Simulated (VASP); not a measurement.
A run of VASP 6.6.1:

INCAR

```
SYSTEM = B16As15H
PREC = Accurate
ENCUT = 420
EDIFF = 1E-6
ISMEAR = 0
SIGMA = 0.01
LREAL = Auto
LASPH = .True.
NELM = 120
ALGO = Normal
ISIF = 2
LWAVE = .False.
LCHARG = .False.
GGA = PE
NBANDS = 84
GGA_COMPAT = .False.
```

File KPOINTS:

```
Automatic mesh
0
Gamma
  1 1 1
  0.25 0.25 0.25
```

File POSCAR:

```
B16As15H
1.0
   -4.8093418000      4.8093418000     -4.8093418000
    4.8093418000      4.8093418000      4.8093418000
    4.8093418000     -4.8093418000     -4.8093418000
B As H
16 15 1
Direct
    0.0026354276      0.0044732176      0.7512725275
   -0.0000030253      0.2535134629      0.5020580910
   -0.0000910817      0.5026728690      0.2496536065
    0.0203781115      0.7776585455      0.0209352185
    0.2522764466      0.0042149551      0.5019777659
    0.2515207470      0.2565505181      0.2520564974
    0.2491975829      0.5026988665      0.0004523160
    0.2499513468      0.7557707872      0.7512483855
    0.5014752405      0.0042422064      0.2528039283
    0.5015643376      0.2535012448      0.0005047999
    0.4810468653      0.5080443521      0.7513016160
    0.4988433561      0.7525909612      0.4993606164
    0.7507403006      0.0044103592      0.0031421782
    0.7507725011      0.2419901593      0.7512807582
    0.7507244203      0.5079077446      0.4815586342
    0.7507274382      0.7557120436      0.2505359885
   -0.0002136706      0.0048120818      0.0003082722
    0.0008617837      0.2509789385      0.7512620140
    0.0004022134      0.5047561070      0.5042359781
   -0.0022593624      0.7517350191      0.2478976687
    0.2508554714      0.0044022762      0.7512500068
    0.2541279147      0.2551265478      0.5016344118
    0.2506189643      0.5042766482      0.2511252101
    0.2473499486      0.7517488062     -0.0017685944
    0.5006129628      0.0008660200      0.5011287646
    0.5010652867      0.2550838668      0.2545669928
    0.5037232993      0.5047069507      0.0008816040
    0.5016821225      0.7557805453      0.7512633923
    0.7507399342      0.0043699468      0.2514043617
    0.7507404060      0.2509671193      0.0013732987
    0.7507557615      0.7557349719      0.5022890238
    0.7506038416      0.3834803507      0.7513854224
```

Potentials or basis: VASP PAW PBE potentials, release 64 (B, As, H).

Run with:

```sh
$ cat potpaw_PBE.64/B/POTCAR potpaw_PBE.64/As/POTCAR potpaw_PBE.64/H/POTCAR > POTCAR
$ mpirun -np 1 vasp_std > vasp.out
```

Hardware: 1 thread of Intel(R) Xeon(R) Processor (Emerald Rapids) (shared host).

Task: How long does it take, and how much memory?

Result: It took 81 s on 1 thread of Intel(R) Xeon(R) Processor (Emerald Rapids) (shared host), peak memory 0.41 GiB. Counts: scf iterations 15, k points 1.
